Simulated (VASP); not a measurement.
# AlGa3P4 in VASP: a series of runs, part 2 of 2

VASP 6.6.1. The steps go on from the part before.

### Step 3. Single point, PBE

INCAR

```
PREC = Accurate ; ENCUT = 520
EDIFF = 1E-6 ; ISMEAR = 0
SIGMA = 0.1 ; LREAL = F
LASPH = T ; NELM = 100
ALGO = Normal ; ISIF = 2
LWAVE = F ; LCHARG = T
GGA = PE ; LELF = T
LVHAR = T ; NBANDS = 41
```

KPOINTS

```
regular mesh
0
Gamma
  4 4 2
```

POSCAR

```
AlGa3P4
1.0
    3.9118341738      0.0000193007     -0.0012863282
   -0.0000000619      3.9109325546      0.0009129530
   -0.0013928039      0.0031579598     10.9290927105
Al Ga P
1 3 4
Direct
    0.4998935190      0.4999234865      0.4999853651
    0.0000143925     -0.0001719966      0.7499995268
    0.5001505544      0.5002250254      0.0000326004
   -0.0002938449     -0.0001581671      0.2500049957
    0.5001447349      0.0003561707      0.8750773416
    0.0002294788      0.4999569704      0.1249453034
    0.4998295341     -0.0000222758      0.3756832001
    0.0000316311      0.4998907867      0.6242716669
```

Potentials or basis: VASP PAW PBE potentials, release 64 (Al, Ga_d, P).

On the command line:

```
cat potpaw_PBE.64/Al/POTCAR potpaw_PBE.64/Ga_d/POTCAR potpaw_PBE.64/P/POTCAR > POTCAR
mpirun -np 1 vasp_std > vasp.out
```

OUTCAR:

```text
PREC = Accurate
   ENCUT = 520
   EDIFF = 1E-6
   ISMEAR = 0
   LREAL = F
   LASPH = T
   NELM = 100
   ISIF = 2
   GGA = PE

 ion  position               nearest neighbor table
   1  0.500  0.500  0.500-   7 2.38   8 2.38   8 2.38   7 2.38
   2  0.000  1.000  0.750-   5 2.39   5 2.39   8 2.39   8 2.39
   3  0.500  0.500  0.000-   5 2.38   6 2.38   5 2.39   6 2.39
   4  1.000  1.000  0.250-   6 2.39   6 2.39   7 2.39   7 2.39
   5  0.500  0.000  0.875-   3 2.38   3 2.39   2 2.39   2 2.39
   6  0.000  0.500  0.125-   3 2.38   3 2.39   4 2.39   4 2.39
   7  0.500  1.000  0.376-   1 2.38   1 2.38   4 2.39   4 2.39
   8  0.000  0.500  0.624-   1 2.38   1 2.38   2 2.39   2 2.39

  LATTYP: Found a triclinic cell.
 ALAT       =     3.9109326612
 B/A-ratio  =     1.4143800296
 C/A-ratio  =     2.7944979375
 COS(alpha) =     0.0000466722
 COS(beta)  =     0.0005223860
 COS(gamma) =     0.7070269811

  Lattice vectors:

 A1 = (   0.0000000619,  -3.9109325546,  -0.0009129530)
 A2 = (  -3.9118341119,  -3.9109518553,   0.0003733752)
 A3 = (   0.0013928039,  -0.0031579598, -10.9290927105)

Analysis of symmetry for initial positions (statically):
=====================================================================
 Subroutine PRICEL returns:
 Original cell was already a primitive cell.

 Routine SETGRP: Setting up the symmetry group for a
 triclinic supercell.

 Subroutine GETGRP returns: Found  1 space group operations
 (whereof  1 operations were pure point group operations)
 out of a pool of  2 trial point group operations.

The static configuration has the point symmetry C_1 .

Analysis of symmetry for dynamics (positions and initial velocities):
=====================================================================
 Subroutine PRICEL returns:
 Original cell was already a primitive cell.

 Routine SETGRP: Setting up the symmetry group for a
 triclinic supercell.

 Subroutine GETGRP returns: Found  1 space group operations
 (whereof  1 operations were pure point group operations)
 out of a pool of  2 trial point group operations.

The dynamic configuration has the point symmetry C_1 .

 Subroutine INISYM returns: Found  1 space group operations
 (whereof  1 operations are pure point group operations),
 and found     1 'primitive' translations

----------------------------------------------------------------------------------------

                                     Primitive cell

  volume of cell :     167.2033

  direct lattice vectors                    reciprocal lattice vectors
     3.911834174  0.000019301 -0.001286328     0.255634569 -0.000000004  0.000032578
    -0.000000062  3.910932555  0.000912953    -0.000001286  0.255693509 -0.000073883
    -0.001392804  0.003157960 10.929092711     0.000030088 -0.000021359  0.091498914

  length of vectors
     3.911834385  3.910932661 10.929093255     0.255634571  0.255693519  0.091498921

  position of ions in fractional coordinates (direct lattice)
     0.499893519  0.499923487  0.499985365
     0.000014392  0.999828003  0.749999527
     0.500150554  0.500225025  0.000032600
     0.999706155  0.999841833  0.250004996
     0.500144735  0.000356171  0.875077342
     0.000229479  0.499956970  0.124945303
[... 45 lines left out ...]
 -0.000000  0.250000 -0.000000      2.000000
  0.250000  0.250000 -0.000000      2.000000
  0.500000  0.250000  0.000000      2.000000
[... 12 lines left out ...]
  0.250000  0.500000  0.500000      2.000000
  0.500000  0.500000  0.500000      1.000000
   k-points           NKPTS =     20   k-points in BZ     NKDIM =     20   number of bands    NBANDS=     41
   number of dos      NEDOS =    301   number of ions     NIONS =      8
   total plane-waves  NPLWV =  75600
   dimension x,y,z NGX =    30 NGY =   30 NGZ =   84
   dimension x,y,z NGXF=    60 NGYF=   60 NGZF=  168
   ions per type =               1   3   4
   NGX,Y,Z   is equivalent  to a cutoff of  12.75, 12.75, 12.78 a.u.
   NGXF,Y,Z  is equivalent  to a cutoff of  25.50, 25.50, 25.56 a.u.
 SYSTEM =  unknown system
   PREC   = accura    normal or accurate (medium, high low for compatibility)
   ISTART =      0    job   : 0-new  1-cont  2-samecut
   ICHARG =      2    charge: 1-file 2-atom 10-const
   ISPIN  =      1    spin polarized calculation?
   LNONCOLLINEAR =      F non collinear calculations
   LSORBIT =      F    spin-orbit coupling
   LASPH  =      T    aspherical Exc in radial PAW
   ENCUT  =  520.0 eV  38.22 Ry    6.18 a.u.   7.27  7.27 20.32*2*pi/ulx,y,z
   NELM   =    100;   NELMIN=  2; NELMDL= -5     # of ELM steps
   EDIFF  = 0.1E-05   stopping-criterion for ELM
   LREAL  =      F    real-space projection
   EDIFFG = 0.1E-04   stopping-criterion for IOM
   NSW    =      0    number of steps for IOM
   IBRION =     -1    ionic relax: 0-MD 1-quasi-New 2-CG
   NFREE  =      0    steps in history (QN), initial steepest desc. (CG)
   ISIF   =      2    stress and relaxation
   ISYM   =      2    0-nonsym 1-usesym 2-fastsym
   POTIM  = 0.5000    time-step for ionic-motion
   TEBEG  =    0.0;   TEEND  =   0.0 temperature during run
   PSTRESS=    0.0 pullay stress
   NELECT =      62.0000    total number of electrons
   NUPDOWN=      -1.0000    fix difference up-down
   EMIN   =  10.00;   EMAX   =-10.00  energy-range for DOS
   EFERMI =   0.00;   METHOD = LEGACY
   ISMEAR =     0;   SIGMA  =   0.10  broadening in eV -4-tet -1-fermi 0-gaus
   EFERMI_NEDOS =   21; number of points for ismear=-14 and -15
   IALGO  =     38    algorithm
   IMIX   =      4    mixing-type and parameters
     AMIX     =   0.40;   BMIX     =  1.00
     AMIX_MAG =   1.60;   BMIX_MAG =  1.00
  volume/ion in A,a.u.               =      20.90       141.04
  Fermi-wavevector in a.u.,A,eV,Ry     =   1.176135  2.222573 18.820846  1.383293
  Thomas-Fermi vector in A             =   2.312504
   LORBIT       =      0    0 simple, 1 ext, 2 COOP (PROOUT), +10 PAW based schemes
   GGA     = PE    functional components
   LHFCALC =     F    Hartree Fock is set to
   AEXX    =    0.0000 exact exchange contribution
   IVDW    =     0    specifies the selected vdW correction
   LEPSILON=     F    determine dielectric tensor
   LRPA    =     F    only Hartree local field effects (RPA)
 non-spin polarized calculation
 Gauss-broadening in eV      SIGMA  =   0.10
  energy-cutoff  :      520.00
  volume of cell :      167.20
 maximum number of plane-waves:      4532
 NGX is ok and might be reduce to    30

 number of electron      61.9999973 magnetization

 Free energy of the ion-electron system (eV)
  ---------------------------------------------------
  ext. energy  EPLUGINS =         0.00000000
  ---------------------------------------------------
  free energy    TOTEN  =       -37.57795600 eV

  energy without entropy =      -37.57795600  energy(sigma->0) =      -37.57795600

 E-fermi :   4.8293     XC(G=0):  -9.5355

 val. band max:        4.3634069639   @ k =   0.0000   0.0000   0.0000
 cond. band min:       5.9382474165   @ k =  -0.0000   0.0000   0.5000
 fundamental gap:      1.5748404525
 Fermi energy:         4.8292953865

 k-point     1 :       0.0000    0.0000    0.0000
  band No.  band energies     occupation
      1     -10.1534      2.00000
      2     -10.1269      2.00000
      3     -10.0767      2.00000
      4     -10.0611      2.00000
      5     -10.0611      2.00000
      6     -10.0478      2.00000
[... 869 lines left out ...]
     40      12.7125      0.00000
     41      12.8883      0.00000

------------------------ aborting loop because EDIFF is reached ----------------------------------------

  FORCE on cell =-STRESS in cart. coord.  units (eV):
  Direction    XX          YY          ZZ          XY          YZ          ZX
  --------------------------------------------------------------------------------------
  -------------------------------------------------------------------------------------
  Total       -0.0234985      0.0099244     -0.0412776     -0.0001980     -0.0351545      0.0267050
  in kB       -0.2251678      0.0950981     -0.3955304     -0.0018973     -0.3368575      0.2558927
  external PRESSURE =      -0.1752000 kB  Pullay stress =       0.0000000 kB

 VOLUME and BASIS-vectors are now :
 -----------------------------------------------------------------------------
  energy-cutoff  :      520.00
  volume of cell :      167.20
      direct lattice vectors                 reciprocal lattice vectors
     3.911834174  0.000019301 -0.001286328     0.255634569 -0.000000004  0.000032578
    -0.000000062  3.910932555  0.000912953    -0.000001286  0.255693509 -0.000073883
    -0.001392804  0.003157960 10.929092711     0.000030088 -0.000021359  0.091498914

 POSITION                                       TOTAL-FORCE (eV/Angst)
 -----------------------------------------------------------------------------------
      1.95480      1.95676      5.46420         0.001173     -0.001707      0.001295
     -0.00099      3.91263      8.19773         0.000995      0.000386     -0.000030
      1.95651      1.95636      0.00017         0.000590      0.000661     -0.001375
      3.91034      3.91112      2.73195         0.002525     -0.000066      0.001926
      1.95526      0.00417      9.56316        -0.001789     -0.005130     -0.003084
      0.00072      1.95569      1.36599        -0.003288      0.001456      0.000621
      1.95473      3.91204      4.10615         0.000923      0.001765      0.008426
     -0.00075      1.95701      6.82318        -0.001129      0.002634     -0.007779
 -----------------------------------------------------------------------------------
    total drift:                               -0.000011     -0.000009      0.000148

  FREE ENERGIE OF THE ION-ELECTRON SYSTEM (eV)
  ---------------------------------------------------
  free  energy   TOTEN  =       -37.5779560047 eV

  energy  without entropy=      -37.5779560047  energy(sigma->0) =      -37.57795600
```

It took 86 s on 1 thread of AMD EPYC 9R45 (Zen 5), shared host; peak memory 0.28 GiB.

What came out:

```
Free energy            : -37.5780 eV
Pressure               : 0.0 GPa
Largest force          : 0.009 eV/Å
Band gap on the k mesh : 1.57 eV (least direct gap 1.63 eV)
```

Forces in eV/Å, atoms in the order of the input:
```
Al   0.001 -0.002  0.001
Ga   0.001  0.000  0.000
Ga   0.001  0.001 -0.001
Ga   0.003  0.000  0.002
P   -0.002 -0.005 -0.003
P   -0.003  0.001  0.001
P    0.001  0.002  0.008
P   -0.001  0.003 -0.008
```

Levels at points of the mesh, in eV from the valence-band top:
| k point | band 28 | band 29 | band 30 | band 31 | band 32 | band 33 | band 34 | band 35 |
| --- | --- | --- | --- | --- | --- | --- | --- | --- |
| (0.00, 0.00, 0.00) | -1.52 | -0.03 | -0.03 | 0.00 | 1.63 | 1.68 | 1.98 | 2.20 |
| (0.50, 0.00, 0.00) | -1.06 | -1.02 | -0.99 | -0.94 | 1.59 | 2.01 | 3.14 | 3.29 |
| (0.00, 0.50, 0.00) | -1.06 | -1.02 | -0.99 | -0.94 | 1.59 | 2.01 | 3.13 | 3.29 |
| (0.50, 0.50, 0.00) | -2.44 | -2.44 | -2.43 | -2.42 | 1.68 | 1.68 | 1.76 | 2.24 |
| (0.00, 0.00, 0.50) | -0.71 | -0.70 | -0.53 | -0.53 | 1.57 | 1.78 | 2.50 | 2.52 |
| (0.50, 0.00, 0.50) | -1.18 | -1.08 | -1.07 | -1.06 | 2.52 | 2.60 | 2.63 | 3.17 |
| (0.00, 0.50, 0.50) | -1.18 | -1.09 | -1.07 | -1.06 | 2.52 | 2.59 | 2.62 | 3.17 |
| (0.50, 0.50, 0.50) | -2.87 | -2.87 | -2.81 | -2.81 | 2.63 | 2.63 | 2.77 | 2.95 |

A k mesh can miss the band edges.

### Step 4. Single point, PBE

INCAR

```
  ALGO = Normal
  EDIFF = 1E-6
  ENCUT = 520
  GGA = PE
  ISIF = 2
  ISMEAR = 0
  LASPH = True
  LCHARG = False
  LREAL = False
  LWAVE = False
  NBANDS = 41
  NELM = 100
  PREC = Accurate
  SIGMA = 0.02
```

KPOINTS

```
k-points
0
Gamma
  8 8 4
```

POSCAR

```
AlGa3P4
1.0
    3.8955582000      0.0000000000      0.0000000000
    0.0000000000      3.8955582000      0.0000000000
    0.0000000000      0.0000000000     11.0071317000
Al Ga P
1 3 4
Direct
    0.5000000000      0.5000000000      0.5000000000
    0.0000000000      0.0000000000      0.7500250000
    0.5000000000      0.5000000000      0.0000000000
    0.0000000000      0.0000000000      0.2499750000
    0.5000000000      0.0000000000      0.8750500000
    0.0000000000      0.5000000000      0.1249500000
    0.5000000000      0.0000000000      0.3755610000
    0.0000000000      0.5000000000      0.6244390000
```

Potentials or basis: VASP PAW PBE potentials, release 64 (Al, Ga_d, P).

On the command line:

```
cat potpaw_PBE.64/Al/POTCAR potpaw_PBE.64/Ga_d/POTCAR potpaw_PBE.64/P/POTCAR > POTCAR
mpirun -np 1 vasp_std > vasp.out
```

OUTCAR:

```text
EDIFF = 1E-6
   ENCUT = 520
   GGA = PE
   ISIF = 2
   ISMEAR = 0
   LASPH = True
   LREAL = False
   NELM = 100
   PREC = Accurate

 ion  position               nearest neighbor table
   1  0.500  0.500  0.500-   7 2.38   8 2.38   7 2.38   8 2.38
   2  0.000  0.000  0.750-   5 2.38   5 2.38   8 2.39   8 2.39
   3  0.500  0.500  0.000-   5 2.38   6 2.38   5 2.38   6 2.38
   4  0.000  0.000  0.250-   6 2.38   6 2.38   7 2.39   7 2.39
   5  0.500  0.000  0.875-   3 2.38   3 2.38   2 2.38   2 2.38
   6  0.000  0.500  0.125-   3 2.38   3 2.38   4 2.38   4 2.38
   7  0.500  0.000  0.376-   1 2.38   1 2.38   4 2.39   4 2.39
   8  0.000  0.500  0.624-   1 2.38   1 2.38   2 2.39   2 2.39

  LATTYP: Found a simple tetragonal cell.
 ALAT       =     3.8955582000
 C/A-ratio  =     2.8255595565

  Lattice vectors:

 A1 = (   3.8955582000,   0.0000000000,   0.0000000000)
 A2 = (   0.0000000000,   3.8955582000,   0.0000000000)
 A3 = (   0.0000000000,   0.0000000000,  11.0071317000)

Analysis of symmetry for initial positions (statically):
[... 184 lines left out ...]
  energy without entropy =      -37.74620933  energy(sigma->0) =      -37.74620933

 E-fermi :   4.4418     XC(G=0):  -9.5467

 val. band max:        4.3417350453   @ k =   0.0000   0.0000   0.0000
 cond. band min:       5.9569792548   @ k =   0.5000   0.0000   0.0000
 fundamental gap:      1.6152442095
 Fermi energy:         4.4418166653

 k-point     1 :       0.0000    0.0000    0.0000
  band No.  band energies     occupation
      1     -10.1479      2.00000
      2     -10.1210      2.00000
      3     -10.0722      2.00000
      4     -10.0494      2.00000
      5     -10.0494      2.00000
      6     -10.0356      2.00000
[... 1045 lines left out ...]
     40       9.7023      0.00000
     41       9.7923      0.00000

 [... further k-points ...]
[... 5 lines left out ...]
  --------------------------------------------------------------------------------------
  -------------------------------------------------------------------------------------
  Total       -0.0452938     -0.0452938     -0.0368249      0.0000000      0.0000000     -0.0000000
  in kB       -0.4344461     -0.4344461     -0.3532147      0.0000000      0.0000000     -0.0000000
  external PRESSURE =      -0.4073689 kB  Pullay stress =       0.0000000 kB

 VOLUME and BASIS-vectors are now :
 -----------------------------------------------------------------------------
  energy-cutoff  :      520.00
  volume of cell :      167.04
      direct lattice vectors                 reciprocal lattice vectors
     3.895558200  0.000000000  0.000000000     0.256702621  0.000000000  0.000000000
     0.000000000  3.895558200  0.000000000     0.000000000  0.256702621  0.000000000
     0.000000000  0.000000000 11.007131700     0.000000000  0.000000000  0.090850189

 POSITION                                       TOTAL-FORCE (eV/Angst)
 -----------------------------------------------------------------------------------
      1.94778      1.94778      5.50357        -0.000000     -0.000000      0.000000
      0.00000      0.00000      8.25562         0.000000     -0.000000     -0.001083
      1.94778      1.94778      0.00000        -0.000000      0.000000      0.000000
      0.00000      0.00000      2.75151        -0.000000     -0.000000      0.001083
      1.94778      0.00000      9.63179         0.000000     -0.000000     -0.000445
      0.00000      1.94778      1.37534        -0.000000     -0.000000      0.000445
      1.94778      0.00000      4.13385        -0.000000     -0.000000      0.003692
      0.00000      1.94778      6.87328        -0.000000     -0.000000     -0.003692
 -----------------------------------------------------------------------------------
    total drift:                                0.000000      0.000000     -0.000000

  FREE ENERGIE OF THE ION-ELECTRON SYSTEM (eV)
  ---------------------------------------------------
  free  energy   TOTEN  =       -37.7462093338 eV

  energy  without entropy=      -37.7462093338  energy(sigma->0) =      -37.74620933
```

It took 3.3 min on 1 thread of AMD EPYC 9R45 (Zen 5), shared host; peak memory 0.37 GiB.

What came out:

| Quantity | Value |
| --- | --- |
| Free energy | -37.7462 eV |
| Pressure | 0.0 GPa |
| Largest force | 0.004 eV/Å |
| Band gap on the k mesh | 1.62 eV (least direct gap 1.69 eV) |

Forces in eV/Å, atoms in the order of the input:
```
Al   0.000  0.000  0.000
Ga   0.000  0.000 -0.001
Ga   0.000  0.000  0.000
Ga   0.000  0.000  0.001
P    0.000  0.000  0.000
P    0.000  0.000  0.000
P    0.000  0.000  0.004
P    0.000  0.000 -0.004
```

### Step 5. Summary

```csv
cell,k mesh,smearing,gap on the mesh (eV),pressure (GPa),largest force (eV/Å)
"a = 3.896, b = 3.896, c = 11.007 Å, 8 atoms, atomic positions A",4 × 4 × 2,gaussian 0.1 eV,1.61,0.1,0.02
"a = 3.912, b = 3.911, c = 10.929 Å, 8 atoms, atomic positions B",4 × 4 × 2,gaussian 0.1 eV,1.57,0.0,0.01
"a = 3.896, b = 3.896, c = 11.007 Å, 8 atoms, atomic positions A",8 × 8 × 4,gaussian 0.02 eV,1.62,0.0,-
```

Alike in all rows: task single point; level PBE; potentials or basis VASP PAW PBE potentials, release 64 (Al, Ga_d, P); no spin polarisation; cutoff (eV) 520.

Absolute energies hang on the potentials; compare differences alone.
